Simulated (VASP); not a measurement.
# Te2As (Pmmm) in VASP: single point with PBE

Aim: the single point of Te2As with PBE.

Program: VASP 6.6.1. These are calculated values, not measurements. Logs are shortened: lines on timing, memory, paths and dates and some standing lists are left out, and cuts for length are marked.

## (1) The cell of the first run

It takes space group Pmmm (No. 47, orthorhombic). Conventional cell: a = 3.158 Å, b = 3.966 Å, c = 7.409 Å, α = 90.00°, β = 90.00°, γ = 90.00°. Within 3.7 Å of Te (site symmetry mm2) lie 2 As at 2.84 Å and 3 Te at 3.16 to 3.34 Å. As (site symmetry mmm) has 4 Te at 2.84 Å and 2 As at 3.16 Å within 3.7 Å.

The cell was generated, and may not be a known phase.

## (2) Single point, PBE

Contents of INCAR:

```
PREC = Accurate ; ENCUT = 500
EDIFF = 1E-6 ; ISMEAR = 0
SIGMA = 0.1 ; LREAL = F
LASPH = T ; NELM = 120
ALGO = Normal ; ISIF = 2
LWAVE = F ; LCHARG = F
GGA = PE ; NBANDS = 16
GGA_COMPAT = F
```

Contents of KPOINTS:

```
Automatic mesh
0
Gamma
  6 4 4
```

Contents of POSCAR:

```
Te2As
1.0
    3.1575185714      0.0000000000      0.0000000000
    0.0000000000      3.9661951754      0.0000000000
    0.0000000000      0.0000000000      7.4093800237
Te As
2 1
Direct
    0.0000000000      0.0000000000      0.2256210058
    0.0000000000      0.0000000000      0.7743789942
    0.0000000000      0.5000000000      0.5000000000
```

Potentials or basis: VASP PAW PBE potentials, release 64 (Te, As).

Started as:

```console
> cat potpaw_PBE.64/Te/POTCAR potpaw_PBE.64/As/POTCAR > POTCAR
> mpirun -np 1 vasp_std > vasp.out
```

OUTCAR:

```text
PREC = Accurate
   ENCUT = 500
   EDIFF = 1E-6
   ISMEAR = 0
   LREAL = F
   LASPH = T
   NELM = 120
   ISIF = 2
   GGA = PE

 ion  position               nearest neighbor table
   1  0.000  0.000  0.226-   3 2.84   3 2.84   2 3.34
   2  0.000  0.000  0.774-   3 2.84   3 2.84   1 3.34
   3  0.000  0.500  0.500-   1 2.84   2 2.84   1 2.84   2 2.84

  LATTYP: Found a simple orthorhombic cell.
 ALAT       =     3.1575185714
 B/A-ratio  =     1.2561114324
 C/A-ratio  =     2.3465831969

  Lattice vectors:

 A1 = (   3.1575185714,   0.0000000000,   0.0000000000)
 A2 = (   0.0000000000,   3.9661951754,   0.0000000000)
 A3 = (   0.0000000000,   0.0000000000,   7.4093800237)

Analysis of symmetry for initial positions (statically):
=====================================================================
 Subroutine PRICEL returns:
 Original cell was already a primitive cell.

 Routine SETGRP: Setting up the symmetry group for a
 simple orthorhombic supercell.

 Subroutine GETGRP returns: Found  8 space group operations
 (whereof  8 operations were pure point group operations)
 out of a pool of  8 trial point group operations.

The static configuration has the point symmetry D_2h.

Analysis of symmetry for dynamics (positions and initial velocities):
=====================================================================
 Subroutine PRICEL returns:
 Original cell was already a primitive cell.

 Routine SETGRP: Setting up the symmetry group for a
 simple orthorhombic supercell.

 Subroutine GETGRP returns: Found  8 space group operations
 (whereof  8 operations were pure point group operations)
 out of a pool of  8 trial point group operations.

The dynamic configuration has the point symmetry D_2h.

 Subroutine INISYM returns: Found  8 space group operations
 (whereof  8 operations are pure point group operations),
 and found     1 'primitive' translations

----------------------------------------------------------------------------------------

                                     Primitive cell

  volume of cell :      92.7901

  direct lattice vectors                    reciprocal lattice vectors
     3.157518571  0.000000000  0.000000000     0.316704392  0.000000000  0.000000000
     0.000000000  3.966195175  0.000000000     0.000000000  0.252130809  0.000000000
     0.000000000  0.000000000  7.409380024     0.000000000  0.000000000  0.134964059

  length of vectors
     3.157518571  3.966195175  7.409380024     0.316704392  0.252130809  0.134964059

  position of ions in fractional coordinates (direct lattice)
     0.000000000  0.000000000  0.225621006
     0.000000000  0.000000000  0.774378994
     0.000000000  0.500000000  0.500000000

  ion indices of the primitive-cell ions
   primitive index   ion index
                 1           1
                 2           2
                 3           3

----------------------------------------------------------------------------------------

 KPOINTS: Automatic mesh

Automatic generation of k-mesh.
 Grid dimensions read from file:
 generate k-points for:    6    4    4

 Generating k-lattice:

  Cartesian coordinates                     Fractional coordinates (reciprocal lattice)
     0.052784065  0.000000000  0.000000000     0.166666667  0.000000000  0.000000000
     0.000000000  0.063032702  0.000000000     0.000000000  0.250000000  0.000000000
     0.000000000  0.000000000  0.033741015     0.000000000  0.000000000  0.250000000

  Length of vectors
     0.052784065  0.063032702  0.033741015

  Shift w.r.t. Gamma in fractional coordinates (k-lattice)
     0.000000000  0.000000000  0.000000000

 Subroutine IBZKPT returns following result:
 ===========================================

 Found     36 irreducible k-points:

 Following reciprocal coordinates:
            Coordinates               Weight
  0.000000  0.000000  0.000000      1.000000
  0.166667  0.000000  0.000000      2.000000
  0.333333  0.000000  0.000000      2.000000
  0.500000  0.000000  0.000000      1.000000
  0.000000  0.250000  0.000000      2.000000
  0.166667  0.250000  0.000000      4.000000
[... 16 lines left out ...]
  0.333333  0.500000  0.250000      4.000000
  0.500000  0.500000  0.250000      2.000000
 [... further k-points ...]
   k-points           NKPTS =     36   k-points in BZ     NKDIM =     36   number of bands    NBANDS=     16
   number of dos      NEDOS =    301   number of ions     NIONS =      3
   total plane-waves  NPLWV =  38880
   dimension x,y,z NGX =    24 NGY =   30 NGZ =   54
   dimension x,y,z NGXF=    48 NGYF=   60 NGZF=  108
   ions per type =               2   1
   NGX,Y,Z   is equivalent  to a cutoff of  12.64, 12.57, 12.12 a.u.
   NGXF,Y,Z  is equivalent  to a cutoff of  25.27, 25.15, 24.23 a.u.
 SYSTEM =  unknown system
   PREC   = accura    normal or accurate (medium, high low for compatibility)
   ISTART =      0    job   : 0-new  1-cont  2-samecut
   ICHARG =      2    charge: 1-file 2-atom 10-const
   ISPIN  =      1    spin polarized calculation?
   LNONCOLLINEAR =      F non collinear calculations
   LSORBIT =      F    spin-orbit coupling
   LASPH  =      T    aspherical Exc in radial PAW
   ENCUT  =  500.0 eV  36.75 Ry    6.06 a.u.   5.76  7.23 13.51*2*pi/ulx,y,z
   NELM   =    120;   NELMIN=  2; NELMDL= -5     # of ELM steps
   EDIFF  = 0.1E-05   stopping-criterion for ELM
   LREAL  =      F    real-space projection
   EDIFFG = 0.1E-04   stopping-criterion for IOM
   NSW    =      0    number of steps for IOM
   IBRION =     -1    ionic relax: 0-MD 1-quasi-New 2-CG
   NFREE  =      0    steps in history (QN), initial steepest desc. (CG)
   ISIF   =      2    stress and relaxation
   ISYM   =      2    0-nonsym 1-usesym 2-fastsym
   POTIM  = 0.5000    time-step for ionic-motion
   TEBEG  =    0.0;   TEEND  =   0.0 temperature during run
   PSTRESS=    0.0 pullay stress
   NELECT =      17.0000    total number of electrons
   NUPDOWN=      -1.0000    fix difference up-down
   EMIN   =  10.00;   EMAX   =-10.00  energy-range for DOS
   EFERMI =   0.00;   METHOD = LEGACY
   ISMEAR =     0;   SIGMA  =   0.10  broadening in eV -4-tet -1-fermi 0-gaus
   EFERMI_NEDOS =   21; number of points for ismear=-14 and -15
   IALGO  =     38    algorithm
   IMIX   =      4    mixing-type and parameters
     AMIX     =   0.40;   BMIX     =  1.00
     AMIX_MAG =   1.60;   BMIX_MAG =  1.00
  volume/ion in A,a.u.               =      30.93       208.73
  Fermi-wavevector in a.u.,A,eV,Ry     =   0.929802  1.757071 11.762671  0.864532
  Thomas-Fermi vector in A             =   2.056123
   LORBIT       =      0    0 simple, 1 ext, 2 COOP (PROOUT), +10 PAW based schemes
   GGA     = PE    functional components
   LHFCALC =     F    Hartree Fock is set to
   AEXX    =    0.0000 exact exchange contribution
   IVDW    =     0    specifies the selected vdW correction
   LEPSILON=     F    determine dielectric tensor
   LRPA    =     F    only Hartree local field effects (RPA)
 non-spin polarized calculation
 Gauss-broadening in eV      SIGMA  =   0.10
  energy-cutoff  :      500.00
  volume of cell :       92.79
 maximum number of plane-waves:      2376
 NGX is ok and might be reduce to    24

 number of electron      16.9999999 magnetization

 Free energy of the ion-electron system (eV)
  ---------------------------------------------------
  ext. energy  EPLUGINS =         0.00000000
  ---------------------------------------------------
  free energy    TOTEN  =       -10.53553863 eV

  energy without entropy =      -10.52343590  energy(sigma->0) =      -10.52948726

 E-fermi :   5.2429     XC(G=0):  -9.0882

 val. band max:        5.2245743319   @ k =   0.3333   0.0000   0.0000
 cond. band min:       5.2442075636   @ k =   0.5000   0.0000   0.5000
 fundamental gap:      0.0196332317
 Fermi energy:         5.2428555072

 k-point     1 :       0.0000    0.0000    0.0000
  band No.  band energies     occupation
      1      -8.4265      2.00000
      2      -6.6746      2.00000
      3      -4.7074      2.00000
      4       2.0313      2.00000
      5       2.4039      2.00000
      6       2.7679      2.00000
[... 8 lines left out ...]
     15      11.6122      0.00000
     16      13.6821      0.00000

 k-point     2 :       0.1667    0.0000    0.0000
  band No.  band energies     occupation
      1      -8.1148      2.00000
      2      -6.3375      2.00000
      3      -4.3962      2.00000
      4       2.2992      2.00000
      5       2.7285      2.00000
      6       3.0253      2.00000
[... 8 lines left out ...]
     15      14.1652      0.00000
     16      14.2475      0.00000

 k-point     3 :       0.3333    0.0000    0.0000
  band No.  band energies     occupation
      1      -7.3282      2.00000
      2      -5.4611      2.00000
      3      -3.5947      2.00000
      4       0.8646      2.00000
      5       2.2908      2.00000
      6       2.9301      2.00000
[... 8 lines left out ...]
     15      12.7286      0.00000
     16      12.8413      0.00000

 k-point     4 :       0.5000    0.0000    0.0000
  band No.  band energies     occupation
      1      -6.7868      2.00000
      2      -4.8201      2.00000
      3      -3.0039      2.00000
      4      -0.5483      2.00000
      5       0.8406      2.00000
      6       2.8861      2.00000
[... 8 lines left out ...]
     15      11.5667      0.00000
     16      11.7985      0.00000

 k-point     5 :       0.0000    0.2500    0.0000
  band No.  band energies     occupation
      1      -7.9556      2.00000
      2      -6.3928      2.00000
      3      -5.0965      2.00000
      4       0.0109      2.00000
      5       1.2186      2.00000
      6       3.3604      2.00000
[... 8 lines left out ...]
     15      12.6017      0.00000
     16      13.5097      0.00000

 k-point     6 :       0.1667    0.2500    0.0000
  band No.  band energies     occupation
      1      -7.6411      2.00000
      2      -6.0536      2.00000
      3      -4.7928      2.00000
      4       0.3090      2.00000
      5       1.5054      2.00000
      6       3.6808      2.00000
[... 8 lines left out ...]
     15      13.0827      0.00000
     16      13.5297      0.00000

 k-point     7 :       0.3333    0.2500    0.0000
  band No.  band energies     occupation
      1      -6.8460      2.00000
      2      -5.1687      2.00000
      3      -4.0159      2.00000
      4       1.0189      2.00000
      5       1.3091      2.00000
      6       2.1539      2.00000
[... 8 lines left out ...]
     15      12.0550      0.00000
     16      12.4696      0.00000

 k-point     8 :       0.5000    0.2500    0.0000
  band No.  band energies     occupation
      1      -6.2970      2.00000
      2      -4.5169      2.00000
      3      -3.4557      2.00000
      4      -0.1372      2.00000
      5       1.0662      2.00000
      6       1.5201      2.00000
[... 8 lines left out ...]
     15      11.2049      0.00000
     16      12.8517      0.00000

 k-point     9 :       0.0000    0.5000    0.0000
  band No.  band energies     occupation
      1      -7.0190      2.00000
      2      -6.0988      2.00000
      3      -6.0503      2.00000
      4      -0.3786      2.00000
      5      -0.0566      2.00000
      6       2.2307      2.00000
[... 8 lines left out ...]
     15      13.8341      0.00000
     16      14.6239      0.00000
[... 172 lines left out ...]
 k-point    19 :       0.3333    0.2500    0.2500
  band No.  band energies     occupation
      1      -6.7598      2.00000
      2      -5.4785      2.00000
      3      -3.7409      2.00000
      4       1.2406      2.00000
      5       1.4407      2.00000
      6       1.9854      2.00000
[... 8 lines left out ...]
     15      12.1611      0.00000
     16      12.8129      0.00000

 k-point    20 :       0.5000    0.2500    0.2500
  band No.  band energies     occupation
      1      -6.2175      2.00000
      2      -4.8351      2.00000
      3      -3.1646      2.00000
      4      -0.0270      2.00000
      5       0.8195      2.00000
      6       1.7613      2.00000
[... 8 lines left out ...]
     15      11.2875      0.00000
     16      11.9630      0.00000

 k-point    21 :       0.0000    0.5000    0.2500
  band No.  band energies     occupation
      1      -6.9091      2.00000
      2      -6.2289      2.00000
      3      -6.0950      2.00000
      4      -0.2086      2.00000
      5       0.1136      2.00000
      6       2.6629      2.00000
[... 8 lines left out ...]
     15      13.8578      0.00000
     16      14.0355      0.00000

 k-point    22 :       0.1667    0.5000    0.2500
  band No.  band energies     occupation
      1      -6.5717      2.00000
      2      -5.8882      2.00000
      3      -5.8184      2.00000
      4       0.0878      2.00000
      5       0.4115      2.00000
      6       2.9938      2.00000
[... 8 lines left out ...]
     15      12.8838      0.00000
     16      14.5722      0.00000

 k-point    23 :       0.3333    0.5000    0.2500
  band No.  band energies     occupation
      1      -5.6945      2.00000
      2      -5.1388      2.00000
      3      -4.9972      2.00000
      4       0.8102      2.00000
      5       1.1306      2.00000
      6       2.1331      2.00000
[... 8 lines left out ...]
     15      11.4963      0.00000
     16      13.1346      0.00000

 k-point    24 :       0.5000    0.5000    0.2500
  band No.  band energies     occupation
      1      -5.0533      2.00000
      2      -4.6930      2.00000
      3      -4.3371      2.00000
      4       0.6157      2.00000
      5       1.1991      2.00000
      6       1.2792      2.00000
[... 8 lines left out ...]
     15      10.2435      0.00000
     16      11.9258      0.00000

 [... further k-points ...]

------------------------ aborting loop because EDIFF is reached ----------------------------------------

  FORCE on cell =-STRESS in cart. coord.  units (eV):
  Direction    XX          YY          ZZ          XY          YZ          ZX
  --------------------------------------------------------------------------------------
  -------------------------------------------------------------------------------------
  Total       -2.9764929      1.1760912      2.3795585      0.0000000      0.0000000      0.0000000
  in kB      -51.3941360     20.3071843     41.0870641      0.0000000      0.0000000      0.0000000
  external PRESSURE =       3.3333708 kB  Pullay stress =       0.0000000 kB

 VOLUME and BASIS-vectors are now :
 -----------------------------------------------------------------------------
  energy-cutoff  :      500.00
  volume of cell :       92.79
      direct lattice vectors                 reciprocal lattice vectors
     3.157518571  0.000000000  0.000000000     0.316704392  0.000000000  0.000000000
     0.000000000  3.966195175  0.000000000     0.000000000  0.252130809  0.000000000
     0.000000000  0.000000000  7.409380024     0.000000000  0.000000000  0.134964059

 POSITION                                       TOTAL-FORCE (eV/Angst)
 -----------------------------------------------------------------------------------
      0.00000      0.00000      1.67171         0.000000      0.000000     -0.182683
      0.00000      0.00000      5.73767         0.000000     -0.000000      0.182683
      0.00000      1.98310      3.70469         0.000000     -0.000000     -0.000000
 -----------------------------------------------------------------------------------
    total drift:                               -0.000000      0.000000     -0.000000

  FREE ENERGIE OF THE ION-ELECTRON SYSTEM (eV)
  ---------------------------------------------------
  free  energy   TOTEN  =       -10.5355386250 eV

  energy  without entropy=      -10.5234359003  energy(sigma->0) =      -10.52948726
```

Run time: 45 s. Hardware: 1 thread of Intel Xeon 8481C, shared host; peak memory 0.21 GiB.

What came out:

* Free energy: -10.5355 eV
* Pressure: 0.3 GPa
* Largest force: 0.183 eV/Å
* Band gap on the k mesh: zero (an odd number of electrons rules out a gap without spin polarisation)

Forces on the atoms (eV/Å):
```
Te   0.000  0.000 -0.183
Te   0.000  0.000  0.183
As   0.000  0.000  0.000
```

Caveat: the k points lie up to 0.40 Å⁻¹ apart, too coarse for converged energies and pressures of a metal; spin-orbit coupling is left out, which moves the levels of the heavy elements; an odd number of electrons without spin polarisation forces a metal; a magnetic or distorted state may lie lower.
